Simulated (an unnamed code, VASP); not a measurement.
## HgTe: VASP beside the unnamed code

```xyz
4
Lattice="2.9925 -3.4669 0.0000 2.9925 3.4669 0.0000 0.0000 0.0000 5.7982" Properties=species:S:1:pos:R:3 pbc="T T T"
Hg    2.9925   -1.0883    1.4495
Hg    2.9925    1.0883    4.3486
Te    2.9925    1.9748    1.4495
Te    2.9925   -1.9748    4.3486
```

Alike in both runs: functional PBE0; k mesh 4 × 4 × 3; occupations fermi-dirac, width 0.05 eV; no spin polarisation.

|  | VASP | unnamed code |
| --- | --- | --- |
| version | VASP 6.6.1 | unnamed code |
| potentials or method | VASP PAW PBE potentials, release 64 (Hg, Te) | unnamed-code PAW |
| plane-wave cutoff (eV) | 520 | 420 |
| valence electrons in the cell | 36 | 72 |
| task | single point | projected density of states |

|  | VASP | unnamed code | unnamed code less VASP |
| --- | --- | --- | --- |
| gap on the k mesh at the Fermi level (eV) | none | none | - |
| pressure (GPa) | -1.8 | -1.6 | +0.11 |
| traceless stress, the component that is largest in VASP (GPa) | -1.00 | -1.03 | -0.023 |
| rms of the force components (eV/Å) | 0.031 | 0.041 | +0.0101 |

Atom by atom the forces differ by 0.015 eV/Å (rms over components). A gap of «none» marks a metal or a gap that the smearing closes. VASP's potentials hold 36 valence electrons a cell and the unnamed code's 72, so a difference there can come from the potentials and not from the codes.

The k mesh is coarse, so the values compare programs but aren't converged. Spin-orbit coupling is off throughout.

Run times:

- unnamed code: 139 s of wall time on 2 threads of an Arm Neoverse V2, started by `dft run input.yaml --threads 2 --pin off --max-ram 5632MiB --backend cpu --events-out ev --progress --plain --runs-dir out`.

Each run was timed once on a shared host, so it is rough. A run may also have computed things that aren't shown. The unnamed code was a development build. These times show the scale of the cost.
